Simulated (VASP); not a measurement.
# Ir3O4 (Fd-3m) in VASP: relaxation of the atoms with r2SCAN

Aim: the relaxation of the atoms of Ir3O4 with r2SCAN.

Program: VASP 6.6.1. These are calculated values, not measurements. Logs are shortened: lines on timing, memory, paths and dates and some standing lists are left out, and cuts for length are marked.

## (1) The cell of the first run

Symmetry: Fd-3m, No. 227, cubic system. The conventional cell has a = 8.465 Å, b = 8.465 Å, c = 8.465 Å, α = 90.00°, β = 90.00°, γ = 90.00°. Within 2.6 Å of Ir (site symmetry -43m) lie 4 O at 1.97 Å. Within 2.7 Å of Ir (site symmetry -3m) lie 6 O at 2.04 Å. O (site symmetry 3m) has 4 Ir at 1.97 to 2.04 Å within 2.6 Å.

## (2) Relaxation of the atoms, r2SCAN

Contents of POSCAR:

```
Ir3O4
1.0
    0.0000000000      4.2323270000      4.2323270000
    4.2323270000      0.0000000000      4.2323270000
    4.2323270000      4.2323270000      0.0000000000
Ir O
6 8
Direct
    0.1250000000      0.1250000000      0.1250000000
    0.8750000000      0.8750000000      0.8750000000
    0.5000000000      0.5000000000      0.5000000000
    0.0000000000      0.5000000000      0.5000000000
    0.5000000000      0.5000000000      0.0000000000
    0.5000000000      0.0000000000      0.5000000000
    0.2591000000      0.2591000000      0.2591000000
    0.2773000000      0.7409000000      0.7409000000
    0.2591000000      0.2591000000      0.7227000000
    0.7409000000      0.2773000000      0.7409000000
    0.7227000000      0.2591000000      0.2591000000
    0.7409000000      0.7409000000      0.7409000000
    0.2591000000      0.7227000000      0.2591000000
    0.7409000000      0.7409000000      0.2773000000
```

Contents of INCAR.step1:

```
PREC = Accurate ; ENCUT = 520
ISMEAR = -1 ; SIGMA = 0.0515
LREAL = False ; LASPH = True
NELM = 100 ; GGA = PE
ALGO = Normal ; EDIFF = 1E-4
LWAVE = True ; LCHARG = False
KPAR = 4
```

Contents of INCAR.step2:

```
PREC = Accurate ; ENCUT = 520
EDIFF = 1E-7 ; ISMEAR = -1
SIGMA = 0.0515 ; LREAL = False
LASPH = True ; NELM = 100
ALGO = Normal ; ISIF = 2
LWAVE = False ; LCHARG = False
METAGGA = R2SCAN ; LMIXTAU = True
IBRION = 2 ; NSW = 100
EDIFFG = -0.03 ; ISTART = 1
KPAR = 4
```

Contents of KPOINTS:

```
Automatic mesh
0
Gamma
  7 7 7
```

Potentials or basis: VASP PAW PBE potentials, release 64 (Ir, O).

On the command line:

```sh
> cat potpaw_PBE.64/Ir/POTCAR potpaw_PBE.64/O/POTCAR > POTCAR
> cp INCAR.step1 INCAR
> mpirun -np 4 vasp_std > vasp.out
> cp INCAR.step2 INCAR
> mpirun -np 4 vasp_std > vasp.out
```

OUTCAR:

```text
PREC = Accurate
   ENCUT = 520
   EDIFF = 1E-7
   ISMEAR = -1
   LREAL = False
   LASPH = True
   NELM = 100
   ISIF = 2
   METAGGA = R2SCAN
   IBRION = 2
   NSW = 100
   EDIFFG = -0.03
   ISTART = 1

 ion  position               nearest neighbor table
   1  0.125  0.125  0.125-   7 1.97   9 1.97  11 1.97  13 1.97
   2  0.875  0.875  0.875-  12 1.97  10 1.97   8 1.97  14 1.97
   3  0.500  0.500  0.500-   8 2.04   9 2.04  10 2.04  11 2.04  13 2.04  14 2.04   4 2.99   5 2.99
                             6 2.99   5 2.99   6 2.99   4 2.99
   4  0.000  0.500  0.500-  10 2.04  13 2.04   9 2.04  14 2.04   7 2.04  12 2.04   3 2.99   5 2.99
                             6 2.99   3 2.99   5 2.99   6 2.99
   5  0.500  0.500  0.000-   8 2.04  10 2.04  11 2.04  13 2.04  12 2.04   7 2.04   3 2.99   3 2.99
                             4 2.99   6 2.99   6 2.99   4 2.99
   6  0.500  0.000  0.500-   8 2.04  11 2.04   9 2.04  14 2.04  12 2.04   7 2.04   3 2.99   5 2.99
                             3 2.99   4 2.99   5 2.99   4 2.99
   7  0.259  0.259  0.259-   1 1.97   4 2.04   5 2.04   6 2.04
   8  0.277  0.741  0.741-   2 1.97   6 2.04   5 2.04   3 2.04
   9  0.259  0.259  0.723-   1 1.97   4 2.04   6 2.04   3 2.04
  10  0.741  0.277  0.741-   2 1.97   4 2.04   5 2.04   3 2.04
  11  0.723  0.259  0.259-   1 1.97   6 2.04   5 2.04   3 2.04
  12  0.741  0.741  0.741-   2 1.97   4 2.04   5 2.04   6 2.04
  13  0.259  0.723  0.259-   1 1.97   4 2.04   5 2.04   3 2.04
  14  0.741  0.741  0.277-   2 1.97   4 2.04   6 2.04   3 2.04

  LATTYP: Found a face centered cubic cell.
 ALAT       =     8.4646540000

  Lattice vectors:

 A1 = (   0.0000000000,   4.2323270000,   4.2323270000)
 A2 = (   4.2323270000,   0.0000000000,   4.2323270000)
 A3 = (   4.2323270000,   4.2323270000,   0.0000000000)

Analysis of symmetry for initial positions (statically):
=====================================================================
 Subroutine PRICEL returns:
 Original cell was already a primitive cell.

 Routine SETGRP: Setting up the symmetry group for a
 face centered cubic supercell.

 Subroutine GETGRP returns: Found 48 space group operations
 (whereof 12 operations were pure point group operations)
 out of a pool of 48 trial point group operations.

The static configuration has the point symmetry D_3d.
 The point group associated with its full space group is O_h .

Analysis of symmetry for dynamics (positions and initial velocities):
=====================================================================
 Subroutine PRICEL returns:
 Original cell was already a primitive cell.

 Routine SETGRP: Setting up the symmetry group for a
 face centered cubic supercell.

 Subroutine GETGRP returns: Found 48 space group operations
 (whereof 12 operations were pure point group operations)
 out of a pool of 48 trial point group operations.

The dynamic configuration has the point symmetry D_3d.
 The point group associated with its full space group is O_h .

 Subroutine INISYM returns: Found 48 space group operations
 (whereof 12 operations are pure point group operations),
 and found     1 'primitive' translations

----------------------------------------------------------------------------------------

                                     Primitive cell

  volume of cell :     151.6239

  direct lattice vectors                    reciprocal lattice vectors
     0.000000000  4.232327000  4.232327000    -0.118138320  0.118138320  0.118138320
     4.232327000  0.000000000  4.232327000     0.118138320 -0.118138320  0.118138320
     4.232327000  4.232327000  0.000000000     0.118138320  0.118138320 -0.118138320

  length of vectors
     5.985414244  5.985414244  5.985414244     0.204621572  0.204621572  0.204621572

  position of ions in fractional coordinates (direct lattice)
     0.125000000  0.125000000  0.125000000
     0.875000000  0.875000000  0.875000000
     0.500000000  0.500000000  0.500000000
     0.000000000  0.500000000  0.500000000
     0.500000000  0.500000000  0.000000000
     0.500000000  0.000000000  0.500000000
     0.259100000  0.259100000  0.259100000
     0.277300000  0.740900000  0.740900000
     0.259100000  0.259100000  0.722700000
     0.740900000  0.277300000  0.740900000
     0.722700000  0.259100000  0.259100000
     0.740900000  0.740900000  0.740900000
     0.259100000  0.722700000  0.259100000
     0.740900000  0.740900000  0.277300000

  ion indices of the primitive-cell ions
   primitive index   ion index
                 1           1
                 2           2
                 3           3
                 4           4
                 5           5
                 6           6
                 7           7
                 8           8
                 9           9
                10          10
                11          11
                12          12
                13          13
                14          14

----------------------------------------------------------------------------------------

 KPOINTS: Automatic mesh

Automatic generation of k-mesh.
 Grid dimensions read from file:
 generate k-points for:    7    7    7

 Generating k-lattice:

  Cartesian coordinates                     Fractional coordinates (reciprocal lattice)
    -0.016876903  0.016876903  0.016876903     0.142857143  0.000000000  0.000000000
     0.016876903 -0.016876903  0.016876903     0.000000000  0.142857143  0.000000000
     0.016876903  0.016876903 -0.016876903     0.000000000  0.000000000  0.142857143

  Length of vectors
     0.029231653  0.029231653  0.029231653

  Shift w.r.t. Gamma in fractional coordinates (k-lattice)
     0.000000000  0.000000000  0.000000000

 Subroutine IBZKPT returns following result:
 ===========================================

 Found     20 irreducible k-points:

 Following reciprocal coordinates:
            Coordinates               Weight
  0.000000  0.000000  0.000000      1.000000
  0.142857  0.000000  0.000000      8.000000
  0.285714  0.000000  0.000000      8.000000
  0.428571  0.000000  0.000000      8.000000
  0.142857  0.142857  0.000000      6.000000
  0.285714  0.142857  0.000000     24.000000
[... 12 lines left out ...]
 -0.428571  0.428571  0.142857     24.000000
 -0.285714  0.428571  0.142857     24.000000
   k-points           NKPTS =     20   k-points in BZ     NKDIM =     20   number of bands    NBANDS=     61
   number of dos      NEDOS =    301   number of ions     NIONS =     14
   total plane-waves  NPLWV = 110592
   dimension x,y,z NGX =    48 NGY =   48 NGZ =   48
   dimension x,y,z NGXF=    96 NGYF=   96 NGZF=   96
   ions per type =               6   8
   NGX,Y,Z   is equivalent  to a cutoff of  13.33, 13.33, 13.33 a.u.
   NGXF,Y,Z  is equivalent  to a cutoff of  26.66, 26.66, 26.66 a.u.
 SYSTEM =  unknown system
   PREC   = accura    normal or accurate (medium, high low for compatibility)
   ISTART =      1    job   : 0-new  1-cont  2-samecut
   ICHARG =      0    charge: 1-file 2-atom 10-const
   ISPIN  =      1    spin polarized calculation?
   LNONCOLLINEAR =      F non collinear calculations
   LSORBIT =      F    spin-orbit coupling
   LASPH  =      T    aspherical Exc in radial PAW
   ENCUT  =  520.0 eV  38.22 Ry    6.18 a.u.  11.13 11.13 11.13*2*pi/ulx,y,z
   NELM   =    100;   NELMIN=  2; NELMDL=  0     # of ELM steps
   EDIFF  = 0.1E-06   stopping-criterion for ELM
   LREAL  =      F    real-space projection
   EDIFFG = -.3E-01   stopping-criterion for IOM
   NSW    =    100    number of steps for IOM
   IBRION =      2    ionic relax: 0-MD 1-quasi-New 2-CG
   NFREE  =      1    steps in history (QN), initial steepest desc. (CG)
   ISIF   =      2    stress and relaxation
   ISYM   =      2    0-nonsym 1-usesym 2-fastsym
   POTIM  = 0.5000    time-step for ionic-motion
   TEBEG  =    0.0;   TEEND  =   0.0 temperature during run
   PSTRESS=    0.0 pullay stress
   NELECT =     102.0000    total number of electrons
   NUPDOWN=      -1.0000    fix difference up-down
   EMIN   =  10.00;   EMAX   =-10.00  energy-range for DOS
   EFERMI =   0.00;   METHOD = LEGACY
   ISMEAR =    -1;   SIGMA  =   0.05  broadening in eV -4-tet -1-fermi 0-gaus
   EFERMI_NEDOS =   21; number of points for ismear=-14 and -15
   IALGO  =     38    algorithm
   IMIX   =      4    mixing-type and parameters
     AMIX     =   0.40;   BMIX     =  1.00
     AMIX_MAG =   1.60;   BMIX_MAG =  1.00
  volume/ion in A,a.u.               =      10.83        73.09
  Fermi-wavevector in a.u.,A,eV,Ry     =   1.434451  2.710719 27.996018  2.057649
  Thomas-Fermi vector in A             =   2.553858
   LORBIT       =      0    0 simple, 1 ext, 2 COOP (PROOUT), +10 PAW based schemes
   METAGGA = R2SCAN    functional components
   LHFCALC =     F    Hartree Fock is set to
   AEXX    =    0.0000 exact exchange contribution
   IVDW    =     0    specifies the selected vdW correction
   LEPSILON=     F    determine dielectric tensor
   LRPA    =     F    only Hartree local field effects (RPA)
 conjugate gradient relaxation of ions
 non-spin polarized calculation
  energy-cutoff  :      520.00
  volume of cell :      151.62
 maximum number of plane-waves:      4098
 NGX is ok and might be reduce to    48

--------------------------------------- Ionic step        1  -------------------------------------------

 number of electron     102.0000016 magnetization

 Free energy of the ion-electron system (eV)
  ---------------------------------------------------
  ext. energy  EPLUGINS =         0.00000000
  ---------------------------------------------------
  free energy    TOTEN  =      -361.30065075 eV

  energy without entropy =     -361.23334498  energy(sigma->0) =     -361.26699786

------------------------ aborting loop because EDIFF is reached ----------------------------------------

  FORCE on cell =-STRESS in cart. coord.  units (eV):
  Direction    XX          YY          ZZ          XY          YZ          ZX
  --------------------------------------------------------------------------------------
  -------------------------------------------------------------------------------------
  Total       26.9772224     26.9772224     26.9772224      0.0000000      0.0000000      0.0000000
  in kB      285.0625551    285.0625551    285.0625551      0.0000000      0.0000000      0.0000000
  external PRESSURE =     285.0625551 kB  Pullay stress =       0.0000000 kB
[... 81 lines left out ...]
  energy  without entropy=     -361.6411630771  energy(sigma->0) =     -361.67923271

--------------------------------------- Ionic step        3  -------------------------------------------

 number of electron     102.0000002 magnetization

 Free energy of the ion-electron system (eV)
  ---------------------------------------------------
  ext. energy  EPLUGINS =         0.00000000
  ---------------------------------------------------
  free energy    TOTEN  =      -361.73387130 eV

  energy without entropy =     -361.65679132  energy(sigma->0) =     -361.69533131

 E-fermi :   7.7681     XC(G=0): -13.4487

 val. band max:        7.7650749581   @ k =  -0.4286   0.4286   0.1429
 cond. band min:       7.7766952235   @ k =  -0.4286   0.2857   0.0000
 fundamental gap:      0.0116202655
 Fermi energy:         7.7680900030

 k-point     1 :       0.0000    0.0000    0.0000
  band No.  band energies     occupation
      1     -15.8608      2.00000
      2     -14.8100      2.00000
      3     -14.8100      2.00000
      4     -14.8100      2.00000
      5     -14.3001      2.00000
      6     -14.0796      2.00000
[... 1310 lines left out ...]
  FREE ENERGIE OF THE ION-ELECTRON SYSTEM (eV)
  ---------------------------------------------------
  free  energy   TOTEN  =      -361.7338712990 eV

  energy  without entropy=     -361.6567913172  energy(sigma->0) =     -361.69533131

 reached required accuracy - stopping structural energy minimisation
```

It took 12 min on 4 MPI ranks of Intel Xeon 6975P-C (Granite Rapids), shared host; peak memory 0.46 GiB.

What came out:

```yaml
Free_energy: -361.7339 eV
Energy_gained_by_relaxing: 30.9 meV/atom
Ionic_steps: 3
Pressure_after_relaxing: 30.7 GPa
Band_gap_on_the_k_mesh: zero (bands 51 and 52 overlap by 0.07 eV)
```

Step by step:
| step | energy change (eV) | largest force (eV/Å) | pressure (GPa) |
| --- | --- | --- | --- |
| 1 | 0.0000 | 1.6464 | 28.51 |
| 2 | -0.4167 | 0.3170 | 31.56 |
| 3 | -0.4332 | 0.0010 | 30.75 |

Final structure:
```
Ir O
1.0
     0.00000    4.23233    4.23233
     4.23233    0.00000    4.23233
     4.23233    4.23233    0.00000
Ir O
6 8
Direct
  0.12500 0.12500 0.12500
  0.87500 0.87500 0.87500
  0.50000 0.50000 0.50000
  0.00000 0.50000 0.50000
  0.50000 0.50000 0.00000
  0.50000 0.00000 0.50000
  0.26362 0.26362 0.26362
  0.29087 0.73638 0.73638
  0.26362 0.26362 0.70913
  0.73638 0.29087 0.73638
  0.70913 0.26362 0.26362
  0.73638 0.73638 0.73638
  0.26362 0.70913 0.26362
  0.73638 0.73638 0.29087
```

Levels at points of the mesh, in eV from the Fermi level:
```tsv
k point	band 49	band 50	band 51	band 52	band 53	band 54
(0.00, 0.00, 0.00)	-0.78	-0.78	-0.78	0.42	0.85	0.85
```

Caveat: the PAW data sets were made with another functional, which shifts forces and pressure a little; spin-orbit coupling is left out, which moves the levels of the heavy elements.
